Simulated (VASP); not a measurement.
# SnTe (Fm-3m) in VASP: single point with r2SCAN

Aim: the single point of SnTe with r2SCAN.

All numbers are computed with VASP 6.6.1; they aren't measurements. Logs are shortened: lines on timing, memory, paths and dates and some standing lists are left out, and cuts for length are marked.

**1. The cell of the first run**

Symmetry: Fm-3m, No. 225, cubic system. Conventional cell: a = 6.411 Å, b = 6.411 Å, c = 6.411 Å, α = 90.00°, β = 90.00°, γ = 90.00°. Within 4.2 Å of Sn (site symmetry m-3m) lie 6 Te at 3.21 Å. Within 4.2 Å of Te (site symmetry m-3m) lie 6 Sn at 3.21 Å.

**2. Single point, r2SCAN**

POSCAR

```
SnTe
1.0
    0.0000000000      3.2054535093      3.2054535093
    3.2054535093      0.0000000000      3.2054535093
    3.2054535093      3.2054535093      0.0000000000
Sn Te
1 1
Direct
    0.0000000000      0.0000000000      0.0000000000
    0.5000000000      0.5000000000      0.5000000000
```

INCAR.step1

```
  PREC = Accurate
  ENCUT = 550
  ISMEAR = 0
  SIGMA = 0.01
  LREAL = False
  LASPH = True
  NELM = 120
  NBANDS = 17
  GGA = PE
  ALGO = Normal
  EDIFF = 1E-5
  LWAVE = True
  LCHARG = False
  GGA_COMPAT = False
```

INCAR.step2

```
  PREC = Accurate
  ENCUT = 550
  EDIFF = 1E-6
  ISMEAR = 0
  SIGMA = 0.01
  LREAL = False
  LASPH = True
  NELM = 120
  ALGO = Normal
  ISIF = 2
  LWAVE = False
  LCHARG = False
  METAGGA = R2SCAN
  LMIXTAU = True
  NBANDS = 17
  ISTART = 1
  GGA_COMPAT = False
```

KPOINTS

```
Automatic mesh
0
Gamma
  10 10 10
```

Potentials or basis: VASP PAW PBE potentials, release 64 (Sn_d, Te).

On the command line:

```sh
$ cat potpaw_PBE.64/Sn_d/POTCAR potpaw_PBE.64/Te/POTCAR > POTCAR
$ cp INCAR.step1 INCAR
$ mpirun -np 1 vasp_std > vasp.out
$ cp INCAR.step2 INCAR
$ mpirun -np 1 vasp_std > vasp.out
```

OUTCAR:

```text
PREC = Accurate
   ENCUT = 550
   EDIFF = 1E-6
   ISMEAR = 0
   LREAL = False
   LASPH = True
   NELM = 120
   ISIF = 2
   METAGGA = R2SCAN
   ISTART = 1

 ion  position               nearest neighbor table
   1  0.000  0.000  0.000-   2 3.21   2 3.21   2 3.21   2 3.21   2 3.21   2 3.21
   2  0.500  0.500  0.500-   1 3.21   1 3.21   1 3.21   1 3.21   1 3.21   1 3.21

  LATTYP: Found a face centered cubic cell.
 ALAT       =     6.4109070186

  Lattice vectors:

 A1 = (   0.0000000000,   3.2054535093,   3.2054535093)
 A2 = (   3.2054535093,   0.0000000000,   3.2054535093)
 A3 = (   3.2054535093,   3.2054535093,   0.0000000000)

Analysis of symmetry for initial positions (statically):
=====================================================================
 Subroutine PRICEL returns:
 Original cell was already a primitive cell.

 Routine SETGRP: Setting up the symmetry group for a
 face centered cubic supercell.

 Subroutine GETGRP returns: Found 48 space group operations
 (whereof 48 operations were pure point group operations)
 out of a pool of 48 trial point group operations.

The static configuration has the point symmetry O_h .

Analysis of symmetry for dynamics (positions and initial velocities):
=====================================================================
 Subroutine PRICEL returns:
 Original cell was already a primitive cell.

 Routine SETGRP: Setting up the symmetry group for a
 face centered cubic supercell.

 Subroutine GETGRP returns: Found 48 space group operations
 (whereof 48 operations were pure point group operations)
 out of a pool of 48 trial point group operations.

The dynamic configuration has the point symmetry O_h .

 Subroutine INISYM returns: Found 48 space group operations
 (whereof 48 operations are pure point group operations),
 and found     1 'primitive' translations

----------------------------------------------------------------------------------------

                                     Primitive cell

  volume of cell :      65.8716

  direct lattice vectors                    reciprocal lattice vectors
     0.000000000  3.205453509  3.205453509    -0.155984168  0.155984168  0.155984168
     3.205453509  0.000000000  3.205453509     0.155984168 -0.155984168  0.155984168
     3.205453509  3.205453509  0.000000000     0.155984168  0.155984168 -0.155984168

  length of vectors
     4.533195826  4.533195826  4.533195826     0.270172505  0.270172505  0.270172505

  position of ions in fractional coordinates (direct lattice)
     0.000000000  0.000000000  0.000000000
     0.500000000  0.500000000  0.500000000

  ion indices of the primitive-cell ions
   primitive index   ion index
                 1           1
                 2           2

----------------------------------------------------------------------------------------

 KPOINTS: Automatic mesh

Automatic generation of k-mesh.
 Grid dimensions read from file:
 generate k-points for:   10   10   10

 Generating k-lattice:

  Cartesian coordinates                     Fractional coordinates (reciprocal lattice)
    -0.015598417  0.015598417  0.015598417     0.100000000  0.000000000  0.000000000
     0.015598417 -0.015598417  0.015598417     0.000000000  0.100000000  0.000000000
     0.015598417  0.015598417 -0.015598417     0.000000000  0.000000000  0.100000000

  Length of vectors
     0.027017250  0.027017250  0.027017250

  Shift w.r.t. Gamma in fractional coordinates (k-lattice)
     0.000000000  0.000000000  0.000000000

 Subroutine IBZKPT returns following result:
 ===========================================

 Found     47 irreducible k-points:

 Following reciprocal coordinates:
            Coordinates               Weight
  0.000000  0.000000  0.000000      1.000000
  0.100000  0.000000  0.000000      8.000000
  0.200000  0.000000  0.000000      8.000000
  0.300000  0.000000  0.000000      8.000000
  0.400000  0.000000  0.000000      8.000000
  0.500000  0.000000  0.000000      4.000000
[... 16 lines left out ...]
  0.300000  0.300000  0.000000      6.000000
  0.400000  0.300000  0.000000     24.000000
 [... further k-points ...]
   k-points           NKPTS =     47   k-points in BZ     NKDIM =     47   number of bands    NBANDS=     17
   number of dos      NEDOS =    301   number of ions     NIONS =      2
   total plane-waves  NPLWV =  46656
   dimension x,y,z NGX =    36 NGY =   36 NGZ =   36
   dimension x,y,z NGXF=    72 NGYF=   72 NGZF=   72
   ions per type =               1   1
   NGX,Y,Z   is equivalent  to a cutoff of  13.20, 13.20, 13.20 a.u.
   NGXF,Y,Z  is equivalent  to a cutoff of  26.40, 26.40, 26.40 a.u.
 SYSTEM =  unknown system
   PREC   = accura    normal or accurate (medium, high low for compatibility)
   ISTART =      1    job   : 0-new  1-cont  2-samecut
   ICHARG =      0    charge: 1-file 2-atom 10-const
   ISPIN  =      1    spin polarized calculation?
   LNONCOLLINEAR =      F non collinear calculations
   LSORBIT =      F    spin-orbit coupling
   LASPH  =      T    aspherical Exc in radial PAW
   ENCUT  =  550.0 eV  40.42 Ry    6.36 a.u.   8.67  8.67  8.67*2*pi/ulx,y,z
   NELM   =    120;   NELMIN=  2; NELMDL=  0     # of ELM steps
   EDIFF  = 0.1E-05   stopping-criterion for ELM
   LREAL  =      F    real-space projection
   EDIFFG = 0.1E-04   stopping-criterion for IOM
   NSW    =      0    number of steps for IOM
   IBRION =     -1    ionic relax: 0-MD 1-quasi-New 2-CG
   NFREE  =      0    steps in history (QN), initial steepest desc. (CG)
   ISIF   =      2    stress and relaxation
   ISYM   =      2    0-nonsym 1-usesym 2-fastsym
   POTIM  = 0.5000    time-step for ionic-motion
   TEBEG  =    0.0;   TEEND  =   0.0 temperature during run
   PSTRESS=    0.0 pullay stress
   NELECT =      20.0000    total number of electrons
   NUPDOWN=      -1.0000    fix difference up-down
   EMIN   =  10.00;   EMAX   =-10.00  energy-range for DOS
   EFERMI =   0.00;   METHOD = LEGACY
   ISMEAR =     0;   SIGMA  =   0.01  broadening in eV -4-tet -1-fermi 0-gaus
   EFERMI_NEDOS =   21; number of points for ismear=-14 and -15
   IALGO  =     38    algorithm
   IMIX   =      4    mixing-type and parameters
     AMIX     =   0.40;   BMIX     =  1.00
     AMIX_MAG =   1.60;   BMIX_MAG =  1.00
  volume/ion in A,a.u.               =      32.94       222.26
  Fermi-wavevector in a.u.,A,eV,Ry     =   1.100319  2.079302 16.472605  1.210702
  Thomas-Fermi vector in A             =   2.236728
   LORBIT       =      0    0 simple, 1 ext, 2 COOP (PROOUT), +10 PAW based schemes
   METAGGA = R2SCAN    functional components
   LHFCALC =     F    Hartree Fock is set to
   AEXX    =    0.0000 exact exchange contribution
   IVDW    =     0    specifies the selected vdW correction
   LEPSILON=     F    determine dielectric tensor
   LRPA    =     F    only Hartree local field effects (RPA)
 non-spin polarized calculation
 Gauss-broadening in eV      SIGMA  =   0.01
  energy-cutoff  :      550.00
  volume of cell :       65.87
 maximum number of plane-waves:      1964
   NGX = 17   NGY = 17   NGZ = 17

 number of electron      20.0000005 magnetization

 Free energy of the ion-electron system (eV)
  ---------------------------------------------------
  ext. energy  EPLUGINS =         0.00000000
  ---------------------------------------------------
  free energy    TOTEN  =       -50.68642047 eV

  energy without entropy =      -50.68642047  energy(sigma->0) =      -50.68642047

 E-fermi :   6.3761     XC(G=0):  -9.8204

 val. band max:        6.3349503145   @ k =   0.5000   0.0000   0.0000
 cond. band min:       6.5233920928   @ k =   0.5000   0.0000   0.0000
 fundamental gap:      0.1884417782
 Fermi energy:         6.3761102729

 k-point     1 :       0.0000    0.0000    0.0000
  band No.  band energies     occupation
      1     -16.3645      2.00000
      2     -16.3645      2.00000
      3     -16.3569      2.00000
      4     -16.3569      2.00000
      5     -16.3569      2.00000
      6      -6.7303      2.00000
[... 9 lines left out ...]
     16      11.4441      0.00000
     17      13.3949      0.00000

 k-point     2 :       0.1000    0.0000    0.0000
  band No.  band energies     occupation
      1     -16.3648      2.00000
      2     -16.3648      2.00000
      3     -16.3568      2.00000
      4     -16.3565      2.00000
      5     -16.3565      2.00000
      6      -6.6476      2.00000
[... 9 lines left out ...]
     16      11.6498      0.00000
     17      14.0416      0.00000

 k-point     3 :       0.2000    0.0000    0.0000
  band No.  band energies     occupation
      1     -16.3658      2.00000
      2     -16.3658      2.00000
      3     -16.3564      2.00000
      4     -16.3552      2.00000
      5     -16.3552      2.00000
      6      -6.4092      2.00000
[... 9 lines left out ...]
     16      12.2290      0.00000
     17      15.4960      0.00000

 k-point     4 :       0.3000    0.0000    0.0000
  band No.  band energies     occupation
      1     -16.3673      2.00000
      2     -16.3673      2.00000
      3     -16.3560      2.00000
      4     -16.3534      2.00000
      5     -16.3534      2.00000
      6      -6.0532      2.00000
[... 9 lines left out ...]
     16      13.1454      0.00000
     17      17.3044      0.00000

 k-point     5 :       0.4000    0.0000    0.0000
  band No.  band energies     occupation
      1     -16.3685      2.00000
      2     -16.3685      2.00000
      3     -16.3556      2.00000
      4     -16.3519      2.00000
      5     -16.3519      2.00000
      6      -5.6795      2.00000
[... 9 lines left out ...]
     16      14.3523      0.00000
     17      16.5318      0.00000

 k-point     6 :       0.5000    0.0000    0.0000
  band No.  band energies     occupation
      1     -16.3689      2.00000
      2     -16.3689      2.00000
      3     -16.3555      2.00000
      4     -16.3513      2.00000
      5     -16.3513      2.00000
      6      -5.5006      2.00000
[... 9 lines left out ...]
     16      15.4928      0.00000
     17      15.4928      0.00000

 k-point     7 :       0.1000    0.1000    0.0000
  band No.  band energies     occupation
      1     -16.3657      2.00000
      2     -16.3641      2.00000
      3     -16.3572      2.00000
      4     -16.3561      2.00000
      5     -16.3561      2.00000
      6      -6.6202      2.00000
[... 9 lines left out ...]
     16      11.9953      0.00000
     17      13.5116      0.00000

 k-point     8 :       0.2000    0.1000    0.0000
  band No.  band energies     occupation
      1     -16.3671      2.00000
      2     -16.3642      2.00000
      3     -16.3572      2.00000
      4     -16.3551      2.00000
      5     -16.3549      2.00000
      6      -6.4343      2.00000
[... 9 lines left out ...]
     16      12.6401      0.00000
     17      14.2828      0.00000
[... 203 lines left out ...]
      1     -16.3724      2.00000
      2     -16.3658      2.00000
      3     -16.3558      2.00000
      4     -16.3518      2.00000
      5     -16.3504      2.00000
      6      -5.4206      2.00000
[... 9 lines left out ...]
     16      15.7142      0.00000
     17      16.3540      0.00000

 k-point    20 :      -0.4000    0.2000    0.0000
  band No.  band energies     occupation
      1     -16.3712      2.00000
      2     -16.3672      2.00000
      3     -16.3545      2.00000
      4     -16.3522      2.00000
      5     -16.3509      2.00000
      6      -5.3688      2.00000
[... 9 lines left out ...]
     16      14.3496      0.00000
     17      17.1431      0.00000

 k-point    21 :      -0.3000    0.2000    0.0000
  band No.  band energies     occupation
      1     -16.3692      2.00000
      2     -16.3679      2.00000
      3     -16.3545      2.00000
      4     -16.3525      2.00000
      5     -16.3522      2.00000
      6      -5.5985      2.00000
[... 9 lines left out ...]
     16      14.6491      0.00000
     17      15.9830      0.00000

 k-point    22 :      -0.2000    0.2000    0.0000
  band No.  band energies     occupation
      1     -16.3679      2.00000
      2     -16.3672      2.00000
      3     -16.3556      2.00000
      4     -16.3537      2.00000
      5     -16.3527      2.00000
      6      -5.9390      2.00000
[... 9 lines left out ...]
     16      14.6955      0.00000
     17      15.1578      0.00000

 k-point    23 :       0.3000    0.3000    0.0000
  band No.  band energies     occupation
      1     -16.3740      2.00000
      2     -16.3619      2.00000
      3     -16.3590      2.00000
      4     -16.3512      2.00000
      5     -16.3512      2.00000
      6      -5.8531      2.00000
[... 9 lines left out ...]
     16      15.2372      0.00000
     17      15.2374      0.00000

 k-point    24 :       0.4000    0.3000    0.0000
  band No.  band energies     occupation
      1     -16.3758      2.00000
      2     -16.3620      2.00000
      3     -16.3589      2.00000
      4     -16.3502      2.00000
      5     -16.3499      2.00000
      6      -5.5857      2.00000
[... 9 lines left out ...]
     16      15.9303      0.00000
     17      16.2787      0.00000

 [... further k-points ...]

------------------------ aborting loop because EDIFF is reached ----------------------------------------

  FORCE on cell =-STRESS in cart. coord.  units (eV):
  Direction    XX          YY          ZZ          XY          YZ          ZX
  --------------------------------------------------------------------------------------
  -------------------------------------------------------------------------------------
  Total       -0.3215645     -0.3215645     -0.3215645      0.0000000      0.0000000     -0.0000000
  in kB       -7.8213232     -7.8213232     -7.8213232      0.0000000      0.0000000     -0.0000000
  external PRESSURE =      -7.8213232 kB  Pullay stress =       0.0000000 kB

 VOLUME and BASIS-vectors are now :
 -----------------------------------------------------------------------------
  energy-cutoff  :      550.00
  volume of cell :       65.87
      direct lattice vectors                 reciprocal lattice vectors
     0.000000000  3.205453509  3.205453509    -0.155984168  0.155984168  0.155984168
     3.205453509  0.000000000  3.205453509     0.155984168 -0.155984168  0.155984168
     3.205453509  3.205453509  0.000000000     0.155984168  0.155984168 -0.155984168

 POSITION                                       TOTAL-FORCE (eV/Angst)
 -----------------------------------------------------------------------------------
      0.00000      0.00000      0.00000         0.000000      0.000000     -0.000000
      3.20545      3.20545      3.20545         0.000000      0.000000      0.000000
 -----------------------------------------------------------------------------------
    total drift:                               -0.000000      0.000000      0.000000

  FREE ENERGIE OF THE ION-ELECTRON SYSTEM (eV)
  ---------------------------------------------------
  free  energy   TOTEN  =       -50.6864204672 eV

  energy  without entropy=      -50.6864204672  energy(sigma->0) =      -50.68642047
```

Wall time 5.9 min (1 thread of Intel Xeon 8481C, shared host); peak memory 0.25 GiB.

Results:

```yaml
Free_energy: -50.6864 eV
Pressure: -0.8 GPa
Band_gap_on_the_k_mesh: 0.19 eV
```

Caveat: semilocal functionals underestimate gaps, and a narrow one can read as zero; the PAW data sets were made with another functional, which shifts forces and pressure a little; spin-orbit coupling is left out, which moves the levels of the heavy elements.
